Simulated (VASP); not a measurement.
# CsHf (Pm-3m) in VASP: single point with PBE

Aim: the single point of CsHf with PBE.

All numbers are computed with VASP 6.6.1; they aren't measurements. Logs are shortened: lines on timing, memory, paths and dates and some standing lists are left out, and cuts for length are marked.

## 1. The cell of the first run

It takes space group Pm-3m (No. 221, cubic). The conventional cell has a = 4.160 Å, b = 4.160 Å, c = 4.160 Å, α = 90.00°, β = 90.00°, γ = 90.00°. Cs (site symmetry m-3m) has 8 Hf at 3.60 Å and 6 Cs at 4.16 Å within 4.7 Å. Hf (site symmetry m-3m) has 8 Cs at 3.60 Å and 6 Hf at 4.16 Å within 4.7 Å.

## 2. Single point, PBE

File POSCAR:

```
CsHf
1.0
    4.1597060414      0.0000000000      0.0000000000
    0.0000000000      4.1597060414      0.0000000000
    0.0000000000      0.0000000000      4.1597060414
Cs Hf
1 1
Direct
    0.5000000000      0.5000000000      0.5000000000
    0.0000000000      0.0000000000      0.0000000000
```

File INCAR.step1:

```
SYSTEM = CsHf
ALGO = Normal
EDIFF = 1E-6
ENCUT = 400
GGA = PE
GGA_COMPAT = .False.
ISIF = 2
ISMEAR = 0
LASPH = .True.
LCHARG = .True.
LMAXMIX = 4
LORBIT = 11
LREAL = .False.
LWAVE = .False.
NBANDS = 16
NEDOS = 2001
NELM = 120
PREC = Accurate
SIGMA = 0.1
```

File KPOINTS.step1:

```
k-points
0
Gamma
  14 14 14
  0 0 0
```

File INCAR.step2:

```
SYSTEM = CsHf
ALGO = Normal
EDIFF = 1E-6
ENCUT = 400
GGA = PE
GGA_COMPAT = .False.
ICHARG = 11
ISIF = 2
ISMEAR = -5
LASPH = .True.
LCHARG = .False.
LMAXMIX = 4
LORBIT = 11
LREAL = .False.
LWAVE = .False.
NBANDS = 16
NEDOS = 1001
NELM = 120
PREC = Accurate
SIGMA = 0.1
```

File KPOINTS.step2:

```
k-points
0
Gamma
  21 21 21
  0 0 0
```

Potentials or basis: VASP PAW PBE potentials, release 64 (Cs_sv, Hf_pv).

The run is started by

```
$ cat potpaw_PBE.64/Cs_sv/POTCAR potpaw_PBE.64/Hf_pv/POTCAR > POTCAR
$ cp INCAR.step1 INCAR
$ cp KPOINTS.step1 KPOINTS
$ mpirun -np 1 vasp_std > vasp.out
$ cp INCAR.step2 INCAR
$ cp KPOINTS.step2 KPOINTS
$ mpirun -np 1 vasp_std > vasp.out
```

OUTCAR:

```text
SYSTEM = CsHf
   EDIFF = 1E-6
   ENCUT = 400
   GGA = PE
   ICHARG = 11
   ISIF = 2
   ISMEAR = -5
   LASPH = .True.
   LORBIT = 11
   LREAL = .False.
   NELM = 120
   PREC = Accurate

 ion  position               nearest neighbor table
   1  0.500  0.500  0.500-
   2  0.000  0.000  0.000-

  LATTYP: Found a simple cubic cell.
 ALAT       =     4.1597060414

  Lattice vectors:

 A1 = (   4.1597060414,   0.0000000000,   0.0000000000)
 A2 = (   0.0000000000,   4.1597060414,   0.0000000000)
 A3 = (   0.0000000000,   0.0000000000,   4.1597060414)

Analysis of symmetry for initial positions (statically):
=====================================================================
 Subroutine PRICEL returns:
 Original cell was already a primitive cell.

 Routine SETGRP: Setting up the symmetry group for a
 simple cubic supercell.

 Subroutine GETGRP returns: Found 48 space group operations
 (whereof 48 operations were pure point group operations)
 out of a pool of 48 trial point group operations.

The static configuration has the point symmetry O_h .

Analysis of symmetry for dynamics (positions and initial velocities):
=====================================================================
 Subroutine PRICEL returns:
 Original cell was already a primitive cell.

 Routine SETGRP: Setting up the symmetry group for a
 simple cubic supercell.

 Subroutine GETGRP returns: Found 48 space group operations
 (whereof 48 operations were pure point group operations)
 out of a pool of 48 trial point group operations.

The dynamic configuration has the point symmetry O_h .

 Subroutine INISYM returns: Found 48 space group operations
 (whereof 48 operations are pure point group operations),
 and found     1 'primitive' translations

----------------------------------------------------------------------------------------

                                     Primitive cell

  volume of cell :      71.9760

  direct lattice vectors                    reciprocal lattice vectors
     4.159706041  0.000000000  0.000000000     0.240401603  0.000000000  0.000000000
     0.000000000  4.159706041  0.000000000     0.000000000  0.240401603  0.000000000
     0.000000000  0.000000000  4.159706041     0.000000000  0.000000000  0.240401603

  length of vectors
     4.159706041  4.159706041  4.159706041     0.240401603  0.240401603  0.240401603

  position of ions in fractional coordinates (direct lattice)
     0.500000000  0.500000000  0.500000000
     0.000000000  0.000000000  0.000000000

  ion indices of the primitive-cell ions
   primitive index   ion index
                 1           1
                 2           2

----------------------------------------------------------------------------------------

 KPOINTS: k-points

Automatic generation of k-mesh.
 Grid dimensions read from file:
 generate k-points for:   21   21   21

 Generating k-lattice:

  Cartesian coordinates                     Fractional coordinates (reciprocal lattice)
     0.011447695  0.000000000  0.000000000     0.047619048  0.000000000  0.000000000
     0.000000000  0.011447695  0.000000000     0.000000000  0.047619048  0.000000000
     0.000000000  0.000000000  0.011447695     0.000000000  0.000000000  0.047619048

  Length of vectors
     0.011447695  0.011447695  0.011447695

  Shift w.r.t. Gamma in fractional coordinates (k-lattice)
     0.000000000  0.000000000  0.000000000

 TETIRR: Found   4601 inequivalent tetrahedra from    55566

 Subroutine IBZKPT returns following result:
 ===========================================

 Found    286 irreducible k-points:

 Following reciprocal coordinates:
            Coordinates               Weight
  0.000000  0.000000  0.000000      1.000000
  0.047619  0.000000  0.000000      6.000000
  0.095238  0.000000  0.000000      6.000000
  0.142857  0.000000  0.000000      6.000000
  0.190476  0.000000  0.000000      6.000000
  0.238095  0.000000  0.000000      6.000000
[... 16 lines left out ...]
  0.142857  0.095238  0.000000     24.000000
  0.190476  0.095238  0.000000     24.000000
 [... further k-points ...]
   k-points           NKPTS =    286   k-points in BZ     NKDIM =    286   number of bands    NBANDS=     16
   number of dos      NEDOS =   1001   number of ions     NIONS =      2
   total plane-waves  NPLWV =  21952
   dimension x,y,z NGX =    28 NGY =   28 NGZ =   28
   dimension x,y,z NGXF=    56 NGYF=   56 NGZF=   56
   ions per type =               1   1
   NGX,Y,Z   is equivalent  to a cutoff of  11.19, 11.19, 11.19 a.u.
   NGXF,Y,Z  is equivalent  to a cutoff of  22.38, 22.38, 22.38 a.u.
 SYSTEM =  CsHf
   PREC   = accura    normal or accurate (medium, high low for compatibility)
   ISTART =      0    job   : 0-new  1-cont  2-samecut
   ICHARG =     11    charge: 1-file 2-atom 10-const
   ISPIN  =      1    spin polarized calculation?
   LNONCOLLINEAR =      F non collinear calculations
   LSORBIT =      F    spin-orbit coupling
   LASPH  =      T    aspherical Exc in radial PAW
   ENCUT  =  400.0 eV  29.40 Ry    5.42 a.u.   6.78  6.78  6.78*2*pi/ulx,y,z
   NELM   =    120;   NELMIN=  2; NELMDL=  0     # of ELM steps
   EDIFF  = 0.1E-05   stopping-criterion for ELM
   LREAL  =      F    real-space projection
   EDIFFG = 0.1E-04   stopping-criterion for IOM
   NSW    =      0    number of steps for IOM
   IBRION =     -1    ionic relax: 0-MD 1-quasi-New 2-CG
   NFREE  =      0    steps in history (QN), initial steepest desc. (CG)
   ISIF   =      2    stress and relaxation
   ISYM   =      2    0-nonsym 1-usesym 2-fastsym
   POTIM  = 0.5000    time-step for ionic-motion
   TEBEG  =    0.0;   TEEND  =   0.0 temperature during run
   PSTRESS=    0.0 pullay stress
   NELECT =      19.0000    total number of electrons
   NUPDOWN=      -1.0000    fix difference up-down
   EMIN   =  10.00;   EMAX   =-10.00  energy-range for DOS
   EFERMI =   0.00;   METHOD = LEGACY
   ISMEAR =    -5;   SIGMA  =   0.10  broadening in eV -4-tet -1-fermi 0-gaus
   EFERMI_NEDOS =   21; number of points for ismear=-14 and -15
   IALGO  =     38    algorithm
   IMIX   =      4    mixing-type and parameters
     AMIX     =   0.40;   BMIX     =  1.00
     AMIX_MAG =   1.60;   BMIX_MAG =  1.00
  volume/ion in A,a.u.               =      35.99       242.86
  Fermi-wavevector in a.u.,A,eV,Ry     =   1.050179  1.984551 15.005542  1.102876
  Thomas-Fermi vector in A             =   2.185172
   LORBIT       =     11    0 simple, 1 ext, 2 COOP (PROOUT), +10 PAW based schemes
   GGA     = PE    functional components
   LHFCALC =     F    Hartree Fock is set to
   AEXX    =    0.0000 exact exchange contribution
   IVDW    =     0    specifies the selected vdW correction
   LEPSILON=     F    determine dielectric tensor
   LRPA    =     F    only Hartree local field effects (RPA)
 non-spin polarized calculation
 Fermi weights with tetrahedron method with Bloechl corrections
  energy-cutoff  :      400.00
  volume of cell :       71.98
 maximum number of plane-waves:      1357
 NGX is ok and might be reduce to    28

 number of electron      18.9999989 magnetization

 Free energy of the ion-electron system (eV)
  ---------------------------------------------------
  ext. energy  EPLUGINS =         0.00000000
  ---------------------------------------------------
  free energy    TOTEN  =        -6.79020261 eV

  energy without entropy =       -6.79020261  energy(sigma->0) =       -6.79020261

 E-fermi :   3.2693     XC(G=0):  -9.3584

 val. band max:        3.2772052362   @ k =   0.3810   0.1905   0.0476
 cond. band min:       3.2516145024   @ k =   0.3810   0.3810   0.3810
 fundamental gap:     -0.0255907338
 Fermi energy:         3.2693328769

 k-point     1 :       0.0000    0.0000    0.0000
  band No.  band energies     occupation
      1     -28.7606      2.00000
      2     -28.7606      2.00000
      3     -28.7606      2.00000
      4     -18.9519      2.00000
      5      -5.5352      2.00000
      6      -5.5352      2.00000
[... 8 lines left out ...]
     15       7.9059      0.00000
     16       9.7165      0.00000

 k-point     2 :       0.0476    0.0000    0.0000
  band No.  band energies     occupation
      1     -28.7611      2.00000
      2     -28.7606      2.00000
      3     -28.7606      2.00000
      4     -18.9499      2.00000
      5      -5.5685      2.00000
      6      -5.5340      2.00000
[... 8 lines left out ...]
     15       7.9190      0.00000
     16       9.5589      0.00000

 k-point     3 :       0.0952    0.0000    0.0000
  band No.  band energies     occupation
      1     -28.7624      2.00000
      2     -28.7604      2.00000
      3     -28.7604      2.00000
      4     -18.9443      2.00000
      5      -5.6625      2.00000
      6      -5.5308      2.00000
[... 8 lines left out ...]
     15       7.9371      0.00000
     16       9.1852      0.00000

 k-point     4 :       0.1429    0.0000    0.0000
  band No.  band energies     occupation
      1     -28.7645      2.00000
      2     -28.7603      2.00000
      3     -28.7603      2.00000
      4     -18.9354      2.00000
      5      -5.8020      2.00000
      6      -5.5257      2.00000
[... 8 lines left out ...]
     15       7.8732      0.00000
     16       8.7508      0.00000
[... 324 lines left out ...]
 k-point    22 :       0.0952    0.0952    0.0000
  band No.  band energies     occupation
      1     -28.7623      2.00000
      2     -28.7622      2.00000
      3     -28.7603      2.00000
      4     -18.9369      2.00000
      5      -5.6897      2.00000
      6      -5.6182      2.00000
[... 8 lines left out ...]
     15       7.8794      0.00000
     16       8.3359      0.00000

 k-point    23 :       0.1429    0.0952    0.0000
  band No.  band energies     occupation
      1     -28.7644      2.00000
      2     -28.7621      2.00000
      3     -28.7601      2.00000
      4     -18.9283      2.00000
      5      -5.8038      2.00000
      6      -5.6298      2.00000
[... 8 lines left out ...]
     15       7.7445      0.00000
     16       8.0185      0.00000

 k-point    24 :       0.1905    0.0952    0.0000
  band No.  band energies     occupation
      1     -28.7670      2.00000
      2     -28.7618      2.00000
      3     -28.7599      2.00000
      4     -18.9172      2.00000
      5      -5.9604      2.00000
      6      -5.6228      2.00000
[... 8 lines left out ...]
     15       7.2978      0.00000
     16       8.0025      0.00000

 [... further k-points ...]

------------------------ aborting loop because EDIFF is reached ----------------------------------------

  FORCE on cell =-STRESS in cart. coord.  units (eV):
  Direction    XX          YY          ZZ          XY          YZ          ZX
  --------------------------------------------------------------------------------------
  -------------------------------------------------------------------------------------
  Total        0.0738034      0.0738034      0.0738034      0.0000000     -0.0000000      0.0000000
  in kB        1.6428549      1.6428549      1.6428549      0.0000000     -0.0000000      0.0000000
  external PRESSURE =       1.6428549 kB  Pullay stress =       0.0000000 kB

 VOLUME and BASIS-vectors are now :
 -----------------------------------------------------------------------------
  energy-cutoff  :      400.00
  volume of cell :       71.98
      direct lattice vectors                 reciprocal lattice vectors
     4.159706041  0.000000000  0.000000000     0.240401603  0.000000000  0.000000000
     0.000000000  4.159706041  0.000000000     0.000000000  0.240401603  0.000000000
     0.000000000  0.000000000  4.159706041     0.000000000  0.000000000  0.240401603

 POSITION                                       TOTAL-FORCE (eV/Angst)
 -----------------------------------------------------------------------------------
      2.07985      2.07985      2.07985         0.000000      0.000000      0.000000
      0.00000      0.00000      0.00000         0.000000      0.000000      0.000000
 -----------------------------------------------------------------------------------
    total drift:                                0.000000      0.000000      0.000000

  FREE ENERGIE OF THE ION-ELECTRON SYSTEM (eV)
  ---------------------------------------------------
  free  energy   TOTEN  =        -6.7902026127 eV

  energy  without entropy=       -6.7902026127  energy(sigma->0) =       -6.79020261

 total charge

# of ion       s       p       d       tot
------------------------------------------
    1        1.878   4.546   0.162   6.587
    2        0.452   6.077   1.305   7.834
--------------------------------------------------
tot          2.330  10.624   1.467  14.421
```

Run time: 3.7 min. Hardware: 1 thread of Intel Xeon 8481C, shared host; peak memory 0.34 GiB.

Results:

```yaml
Valence_electrons_inside_the_program's_atomic_spheres: Cs 6.59; Hf 7.83
```

Caveat: spin-orbit coupling is left out, which moves the levels of the heavy elements.
